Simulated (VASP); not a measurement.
# Y (Fm-3m) in VASP: further runs

Y is run at these levels: LDA; tasks: single point.

Program: VASP 6.6.1. These are calculated values, not measurements. Logs are shortened: lines on timing, memory, paths and dates and some standing lists are left out, and cuts for length are marked.

## Step 1: The cell of the first run

Symmetry: Fm-3m, No. 225, cubic system. The conventional cell has a = 4.050 Å, b = 4.050 Å, c = 4.050 Å, α = 90.00°, β = 90.00°, γ = 90.00°. Within 3.8 Å of Y (site symmetry m-3m) lie 12 Y at 2.86 Å.

This isn't the form of Y at room conditions, which is hcp.

## Step 2: Single point, LDA

Contents of INCAR:

```
PREC     = Accurate       # precision mode
ENCUT    = 500            # plane-wave cutoff, eV
EDIFF    = 1E-6           # SCF threshold, eV
ISMEAR   = 1              # smearing method
SIGMA    = 0.05           # smearing width, eV
LREAL    = False          # projectors in reciprocal space
LASPH    = True           # aspherical terms in the spheres
NELM     = 120            # most SCF steps
ALGO     = Normal         # electronic algorithm
ISIF     = 2              # what is computed and relaxed
LWAVE    = False          # write WAVECAR
LCHARG   = False          # write CHGCAR
NBANDS   = 12             # bands
GGA_COMPAT= False
```

Contents of KPOINTS:

```
regular mesh
0
Gamma
  8 8 8
```

Contents of POSCAR:

```
Y
1.0
    0.0000000000      2.0248425827      2.0248425827
    2.0248425827      0.0000000000      2.0248425827
    2.0248425827      2.0248425827      0.0000000000
Y
1
Direct
    0.0000000000      0.0000000000      0.0000000000
```

Potentials or basis: VASP PAW LDA potentials, release 64 (Y_sv).

The run is started by

```console
$ cat potpaw_LDA.64/Y_sv/POTCAR > POTCAR
$ mpirun -np 1 vasp_std > vasp.out
```

OUTCAR:

```text
PREC = Accurate
   ENCUT = 500
   EDIFF = 1E-6
   ISMEAR = 1
   LREAL = False
   LASPH = True
   NELM = 120
   ISIF = 2

 ion  position               nearest neighbor table
   1  0.000  0.000  0.000-

  LATTYP: Found a face centered cubic cell.
 ALAT       =     4.0496851654

  Lattice vectors:

 A1 = (   0.0000000000,   2.0248425827,   2.0248425827)
 A2 = (   2.0248425827,   0.0000000000,   2.0248425827)
 A3 = (   2.0248425827,   2.0248425827,   0.0000000000)

Analysis of symmetry for initial positions (statically):
=====================================================================
 Subroutine PRICEL returns:
 Original cell was already a primitive cell.

 Routine SETGRP: Setting up the symmetry group for a
 face centered cubic supercell.

 Subroutine GETGRP returns: Found 48 space group operations
 (whereof 48 operations were pure point group operations)
 out of a pool of 48 trial point group operations.

The static configuration has the point symmetry O_h .

Analysis of symmetry for dynamics (positions and initial velocities):
=====================================================================
 Subroutine PRICEL returns:
 Original cell was already a primitive cell.

 Routine SETGRP: Setting up the symmetry group for a
 face centered cubic supercell.

 Subroutine GETGRP returns: Found 48 space group operations
 (whereof 48 operations were pure point group operations)
 out of a pool of 48 trial point group operations.

The dynamic configuration has the point symmetry O_h .

 Subroutine INISYM returns: Found 48 space group operations
 (whereof 48 operations are pure point group operations),
 and found     1 'primitive' translations

----------------------------------------------------------------------------------------

                                     Primitive cell

  volume of cell :      16.6037

  direct lattice vectors                    reciprocal lattice vectors
     0.000000000  2.024842583  2.024842583    -0.246932776  0.246932776  0.246932776
     2.024842583  0.000000000  2.024842583     0.246932776 -0.246932776  0.246932776
     2.024842583  2.024842583  0.000000000     0.246932776  0.246932776 -0.246932776

  length of vectors
     2.863559842  2.863559842  2.863559842     0.427700114  0.427700114  0.427700114

  position of ions in fractional coordinates (direct lattice)
     0.000000000  0.000000000  0.000000000

  ion indices of the primitive-cell ions
   primitive index   ion index
                 1           1

----------------------------------------------------------------------------------------

 KPOINTS: regular mesh

Automatic generation of k-mesh.
 Grid dimensions read from file:
 generate k-points for:    8    8    8

 Generating k-lattice:

  Cartesian coordinates                     Fractional coordinates (reciprocal lattice)
    -0.030866597  0.030866597  0.030866597     0.125000000  0.000000000  0.000000000
     0.030866597 -0.030866597  0.030866597     0.000000000  0.125000000  0.000000000
     0.030866597  0.030866597 -0.030866597     0.000000000  0.000000000  0.125000000

  Length of vectors
     0.053462514  0.053462514  0.053462514

  Shift w.r.t. Gamma in fractional coordinates (k-lattice)
     0.000000000  0.000000000  0.000000000

 Subroutine IBZKPT returns following result:
 ===========================================

 Found     29 irreducible k-points:

 Following reciprocal coordinates:
            Coordinates               Weight
  0.000000  0.000000  0.000000      1.000000
  0.125000  0.000000  0.000000      8.000000
  0.250000  0.000000  0.000000      8.000000
  0.375000  0.000000  0.000000      8.000000
  0.500000  0.000000  0.000000      4.000000
  0.125000  0.125000  0.000000      6.000000
[... 16 lines left out ...]
  0.500000  0.250000  0.125000     48.000000
 -0.375000  0.250000  0.125000     24.000000
 [... further k-points ...]
   k-points           NKPTS =     29   k-points in BZ     NKDIM =     29   number of bands    NBANDS=     12
   number of dos      NEDOS =    301   number of ions     NIONS =      1
   total plane-waves  NPLWV =  13824
   dimension x,y,z NGX =    24 NGY =   24 NGZ =   24
   dimension x,y,z NGXF=    48 NGYF=   48 NGZF=   48
   ions per type =               1
   NGX,Y,Z   is equivalent  to a cutoff of  13.93, 13.93, 13.93 a.u.
   NGXF,Y,Z  is equivalent  to a cutoff of  27.87, 27.87, 27.87 a.u.
 SYSTEM =  unknown system
   PREC   = accura    normal or accurate (medium, high low for compatibility)
   ISTART =      0    job   : 0-new  1-cont  2-samecut
   ICHARG =      2    charge: 1-file 2-atom 10-const
   ISPIN  =      1    spin polarized calculation?
   LNONCOLLINEAR =      F non collinear calculations
   LSORBIT =      F    spin-orbit coupling
   LASPH  =      T    aspherical Exc in radial PAW
   ENCUT  =  500.0 eV  36.75 Ry    6.06 a.u.   5.22  5.22  5.22*2*pi/ulx,y,z
   NELM   =    120;   NELMIN=  2; NELMDL= -5     # of ELM steps
   EDIFF  = 0.1E-05   stopping-criterion for ELM
   LREAL  =      F    real-space projection
   EDIFFG = 0.1E-04   stopping-criterion for IOM
   NSW    =      0    number of steps for IOM
   IBRION =     -1    ionic relax: 0-MD 1-quasi-New 2-CG
   NFREE  =      0    steps in history (QN), initial steepest desc. (CG)
   ISIF   =      2    stress and relaxation
   ISYM   =      2    0-nonsym 1-usesym 2-fastsym
   POTIM  = 0.5000    time-step for ionic-motion
   TEBEG  =    0.0;   TEEND  =   0.0 temperature during run
   PSTRESS=    0.0 pullay stress
   NELECT =      11.0000    total number of electrons
   NUPDOWN=      -1.0000    fix difference up-down
   EMIN   =  10.00;   EMAX   =-10.00  energy-range for DOS
   EFERMI =   0.00;   METHOD = LEGACY
   ISMEAR =     1;   SIGMA  =   0.05  broadening in eV -4-tet -1-fermi 0-gaus
   EFERMI_NEDOS =   21; number of points for ismear=-14 and -15
   IALGO  =     38    algorithm
   IMIX   =      4    mixing-type and parameters
     AMIX     =   0.40;   BMIX     =  1.00
     AMIX_MAG =   1.60;   BMIX_MAG =  1.00
  volume/ion in A,a.u.               =      16.60       112.05
  Fermi-wavevector in a.u.,A,eV,Ry     =   1.427155  2.696932 27.711955  2.036771
  Thomas-Fermi vector in A             =   2.547355
   LORBIT       =      0    0 simple, 1 ext, 2 COOP (PROOUT), +10 PAW based schemes
   GGA     = CA    functional components
   LHFCALC =     F    Hartree Fock is set to
   AEXX    =    0.0000 exact exchange contribution
   IVDW    =     0    specifies the selected vdW correction
   LEPSILON=     F    determine dielectric tensor
   LRPA    =     F    only Hartree local field effects (RPA)
 non-spin polarized calculation
 Methfessel and Paxton  Order N= 1 SIGMA  =   0.05
  energy-cutoff  :      500.00
  volume of cell :       16.60
 maximum number of plane-waves:       444
 NGX is ok and might be reduce to    24

 number of electron      11.0000001 magnetization

 Free energy of the ion-electron system (eV)
  ---------------------------------------------------
  ext. energy  EPLUGINS =         0.00000000
  ---------------------------------------------------
  free energy    TOTEN  =        -5.32178001 eV

  energy without entropy =       -5.32046009  energy(sigma->0) =       -5.32134003

 E-fermi :   7.0077     XC(G=0): -12.6816

 val. band max:        7.0064525472   @ k =   0.5000   0.2500   0.1250
 cond. band min:       7.2693773150   @ k =   0.2500   0.1250   0.0000
 fundamental gap:      0.2629247677
 Fermi energy:         7.0076838327

 k-point     1 :       0.0000    0.0000    0.0000
  band No.  band energies     occupation
      1     -34.9940      2.00000
      2     -12.9379      2.00000
      3     -12.9379      2.00000
      4     -12.9379      2.00000
      5       2.6275      2.00000
      6       9.2564      0.00000
      7       9.2564      0.00000
      8       9.2564      0.00000
      9      13.5686      0.00000
     10      13.5686      0.00000
     11      17.8290      0.00000
     12      23.5627      0.00000

 k-point     2 :       0.1250    0.0000    0.0000
  band No.  band energies     occupation
      1     -34.8751      2.00000
      2     -13.6121      2.00000
      3     -13.0098      2.00000
      4     -13.0098      2.00000
      5       3.4713      2.00000
      6       8.5720      0.00000
      7       9.6030      0.00000
      8       9.6030      0.00000
      9      13.0588      0.00000
     10      13.0588      0.00000
     11      19.4461      0.00000
     12      21.9112      0.00000

 k-point     3 :       0.2500    0.0000    0.0000
  band No.  band energies     occupation
      1     -34.5750      2.00000
      2     -15.0546      2.00000
      3     -13.1778      2.00000
      4     -13.1778      2.00000
      5       4.5816      2.00000
      6       8.6089      0.00000
      7       9.7292      0.00000
      8       9.7292      0.00000
      9      13.3016      0.00000
     10      13.3016      0.00000
     11      18.8149      0.00000
     12      24.6242      0.00000

 k-point     4 :       0.3750    0.0000    0.0000
  band No.  band energies     occupation
      1     -34.2539      2.00000
      2     -16.3304      2.00000
      3     -13.3384      2.00000
      4     -13.3384      2.00000
      5       4.3365      2.00000
      6       9.1082      0.00000
      7       9.1082      0.00000
      8      10.7429      0.00000
      9      15.3842      0.00000
     10      15.3842      0.00000
     11      17.8404      0.00000
     12      26.4476      0.00000

 k-point     5 :       0.5000    0.0000    0.0000
  band No.  band energies     occupation
      1     -34.1138      2.00000
      2     -16.8269      2.00000
      3     -13.4029      2.00000
      4     -13.4029      2.00000
      5       4.1029      2.00000
      6       8.8065      0.00000
      7       8.8065      0.00000
      8      11.9512      0.00000
      9      16.9365      0.00000
     10      16.9365      0.00000
     11      18.0845      0.00000
     12      24.1679      0.00000
[... 228 lines left out ...]
      1     -33.8275      2.00000
      2     -16.5074      2.00000
      3     -14.2878      2.00000
      4     -14.2878      2.00000
      5       2.9774      2.00000
      6       4.0670      2.00000
      7      15.0393      0.00000
      8      17.0050      0.00000
      9      18.0097      0.00000
     10      18.0097      0.00000
     11      21.0696      0.00000
     12      21.0696      0.00000

 k-point    22 :       0.3750    0.2500    0.1250
  band No.  band energies     occupation
      1     -34.3464      2.00000
      2     -15.3411      2.00000
      3     -13.9639      2.00000
      4     -13.4229      2.00000
      5       6.0250      2.00000
      6       6.6396      2.00000
      7       8.5546      0.00000
      8      12.0078      0.00000
      9      12.0324      0.00000
     10      16.4358      0.00000
     11      22.7639      0.00000
     12      24.9775      0.00000

 k-point    23 :       0.5000    0.2500    0.1250
  band No.  band energies     occupation
      1     -34.0834      2.00000
      2     -16.0345      2.00000
      3     -14.4006      2.00000
      4     -13.6415      2.00000
      5       5.9935      2.00000
      6       7.0065      1.04167
      7       8.5484      0.00000
      8      11.3021      0.00000
      9      14.5250      0.00000
     10      18.9644      0.00000
     11      22.3037      0.00000
     12      23.5325      0.00000

 k-point    24 :      -0.3750    0.2500    0.1250
  band No.  band energies     occupation
      1     -33.9701      2.00000
      2     -16.3348      2.00000
      3     -14.5320      2.00000
      4     -13.7594      2.00000
      5       6.0272      2.00000
      6       6.4708      2.00000
      7       9.9139      0.00000
      8      10.7808      0.00000
      9      15.8801      0.00000
     10      19.3150      0.00000
     11      21.6077      0.00000
     12      22.9501      0.00000

 [... further k-points ...]

------------------------ aborting loop because EDIFF is reached ----------------------------------------

  FORCE on cell =-STRESS in cart. coord.  units (eV):
  Direction    XX          YY          ZZ          XY          YZ          ZX
  --------------------------------------------------------------------------------------
  -------------------------------------------------------------------------------------
  Total        6.2000569      6.2000569      6.2000569     -0.0000000     -0.0000000      0.0000000
  in kB      598.2772168    598.2772168    598.2772168     -0.0000000     -0.0000000      0.0000000
  external PRESSURE =     598.2772168 kB  Pullay stress =       0.0000000 kB

 VOLUME and BASIS-vectors are now :
 -----------------------------------------------------------------------------
  energy-cutoff  :      500.00
  volume of cell :       16.60
      direct lattice vectors                 reciprocal lattice vectors
     0.000000000  2.024842583  2.024842583    -0.246932776  0.246932776  0.246932776
     2.024842583  0.000000000  2.024842583     0.246932776 -0.246932776  0.246932776
     2.024842583  2.024842583  0.000000000     0.246932776  0.246932776 -0.246932776

 POSITION                                       TOTAL-FORCE (eV/Angst)
 -----------------------------------------------------------------------------------
      0.00000      0.00000      0.00000         0.000000      0.000000      0.000000
 -----------------------------------------------------------------------------------
    total drift:                               -0.000000      0.000000      0.000000

  FREE ENERGIE OF THE ION-ELECTRON SYSTEM (eV)
  ---------------------------------------------------
  free  energy   TOTEN  =        -5.3217800057 eV

  energy  without entropy=       -5.3204600908  energy(sigma->0) =       -5.32134003
```

Run time: 17 s. Hardware: 1 thread of Intel Xeon 8259CL, shared host; peak memory 0.12 GiB.

What came out:

| Quantity | Value |
| --- | --- |
| Free energy | -5.3218 eV |
| Pressure | 59.8 GPa |
| Band gap on the k mesh | zero (an odd number of electrons rules out a gap without spin polarisation) |

Levels at points of the mesh, in eV from the Fermi level:
```tsv
k point	band 1	band 2	band 3	band 4	band 5	band 6	band 7	band 8	band 9	band 10
(0.00, 0.00, 0.00)	-42.00	-19.95	-19.95	-19.95	-4.38	2.25	2.25	2.25	6.56	6.56
(0.50, 0.00, 0.00)	-41.12	-23.83	-20.41	-20.41	-2.90	1.80	1.80	4.94	9.93	9.93
(0.50, 0.50, 0.00)	-40.84	-23.52	-21.30	-21.30	-4.03	-2.94	8.03	10.00	11.00	11.00
```

Caveat: the cell stands under pressure.

(Continued in part 2 of 2.)

The gap in the log of VASP goes by the Fermi energy; the results here count the filled bands.